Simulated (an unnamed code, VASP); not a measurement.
TePb: VASP beside the unnamed code

POSCAR

```
TePb
1.0
    0.0000000000      3.2310000000      3.2310000000
    3.2310000000      0.0000000000      3.2310000000
    3.2310000000      3.2310000000      0.0000000000
Pb Te
1 1
Direct
    0.0000000000      0.0000000000      0.0000000000
    0.5000000000      0.5000000000      0.5000000000
```

File INCAR.step1:

```
SYSTEM = TePb
PREC = Accurate ; ENCUT = 520
EDIFF = 1E-5 ; ISMEAR = -1
SIGMA = 0.05 ; LREAL = .False.
LASPH = .True. ; NELM = 60
ALGO = Normal ; ISIF = 2
LWAVE = .True. ; GGA = PE
NBANDS = 17
```

The input INCAR.step2:

```
SYSTEM = TePb
PREC = Accurate ; ENCUT = 520
EDIFF = 1E-7 ; ISMEAR = -1
SIGMA = 0.05 ; LREAL = .False.
LASPH = .True. ; NELM = 60
ALGO = Normal ; ISIF = 2
LWAVE = .False. ; LCHARG = .True.
METAGGA = R2SCAN ; LHFCALC = .True.
AEXX = 0.1 ; LMIXTAU = .True.
PRECFOCK = Normal ; LELF = .True.
LVHAR = .True. ; ISTART = 1
NBANDS = 17
```

KPOINTS

```
Automatic mesh
0
Gamma
  4 4 4
  0 0 0
```

The input input.yaml:

```yaml
crystal:
  lattice:
    - [0.0, 3.231, 3.231]
    - [3.231, 0.0, 3.231]
    - [3.231, 3.231, 0.0]
  atoms:
    - { symbol: Pb, position: [0.0, 0.0, 0.0] }
    - { symbol: Te, position: [0.5, 0.5, 0.5] }
hamiltonian:
  xc: r2scanh
  pseudopotentials: { kind: paw }
kpoints:
  mp_grid: { grid: [4, 4, 4] }
  band_path:
    path:
      - [[0.0, 0.0, 0.0], [0.5, 0.0, 0.5], [0.5, 0.25, 0.75], [0.375, 0.375, 0.75], [0.0, 0.0, 0.0], [0.5, 0.5, 0.5], [0.625, 0.25, 0.625], [0.5, 0.25, 0.75], [0.5, 0.5, 0.5], [0.375, 0.375, 0.75]]
      - [[0.625, 0.25, 0.625], [0.5, 0.0, 0.5]]
    npoints: 4
scf:
  occupations: { method: fermi_dirac, width: 0.05 }
  n_extra_bands: 6
output:
  forces: true
  stress: true
  eigenvalues: true
  fatbands: false
```

Alike in both runs: functional r2SCANh; k mesh 4 × 4 × 4; occupations fermi-dirac, width 0.05 eV; no spin polarisation.

```csv
,VASP,unnamed code
version,VASP 6.6.1,unnamed code
potentials or method,"VASP PAW PBE potentials, release 64 (Pb_d, Te)",unnamed-code PAW
plane-wave cutoff (eV),520,500
valence electrons in the cell,20,30
task,single point,band structure
```

```csv
,VASP,unnamed code,unnamed code less VASP
gap on the k mesh at the Fermi level (eV),1.38,1.37,-0.016
least direct gap on the mesh (eV),1.38,1.37,-0.016
pressure (GPa),1.2,1.4,+0.13
```

VASP's potentials were made for PBE, not for r2SCANh. The functional is the same, so the differences come from potentials, cutoffs and numerics. VASP's potentials hold 20 valence electrons a cell and the unnamed code's 30, so a difference there can come from the potentials and not from the codes.

The k mesh is coarse, so the values compare programs but aren't converged. Neither program's run includes spin-orbit coupling.

Cost of the runs:

- unnamed code: 207 s of wall time on 2 threads of an Arm Neoverse V1, started by `dft run input.yaml --threads 2 --pin off --max-ram 5632MiB --backend cpu --events-out ev --progress --plain --runs-dir out`.

Each run was timed once on a shared host, so it is rough. A run may also have computed things that aren't shown. The unnamed code was a development build. These times show the scale of the cost.
